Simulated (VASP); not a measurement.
A run of VASP 6.6.1 is set up as follows.

File INCAR:

```
SYSTEM = Ba2Al
PREC     = Accurate       ! precision mode
ENCUT    = 520            ! plane-wave cutoff, eV
EDIFF    = 1E-6           ! SCF threshold, eV
ISMEAR   = 0              ! smearing method
SIGMA    = 0.1            ! smearing width, eV
LREAL    = .FALSE.        ! projectors in reciprocal space
LASPH    = .TRUE.         ! aspherical terms in the spheres
NELM     = 60             ! most SCF steps
ALGO     = Normal         ! electronic algorithm
ISIF     = 2              ! what is computed and relaxed
LWAVE    = .FALSE.        ! write WAVECAR
LCHARG   = .FALSE.        ! write CHGCAR
GGA      = PE             ! functional
NBANDS   = 32             ! bands
```

Contents of KPOINTS:

```
Automatic mesh
0
G
  4 4 4
  0 0 0
```

File POSCAR:

```
Ba2Al
1.0
    0.0000000000      4.9680572699      4.9680572699
    4.9680572699      0.0000000000      4.9680572699
    4.9680572699      4.9680572699      0.0000000000
Ba Al
4 2
Direct
    0.6250000000      0.6250000000      0.6250000000
    0.1250000000      0.6250000000      0.6250000000
    0.6250000000      0.6250000000      0.1250000000
    0.6250000000      0.1250000000      0.6250000000
    0.0000000000      0.0000000000      0.0000000000
    0.2500000000      0.2500000000      0.2500000000
```

Potentials or basis: VASP PAW PBE potentials, release 64 (Ba_sv, Al).

Run with:

```console
$ cat potpaw_PBE.64/Ba_sv/POTCAR potpaw_PBE.64/Al/POTCAR > POTCAR
$ mpirun -np 1 vasp_std > vasp.out
```

**Question.** What does it give for the pressure?

**Answer.** 0.8 GPa.

**Question.** Estimate the band gap on the k mesh.

**Answer.** Zero (bands 23 and 24 overlap by 0.59 eV).

Caveat: spin-orbit coupling is left out, which moves the levels of the heavy elements.

The PBE single point behind this (6 atoms in its input) needed 1.8 min (wall time) on one MPI rank of Intel Xeon Platinum 8259CL (Skylake/Cascade Lake). The host was shared with other jobs, which can slow a run.
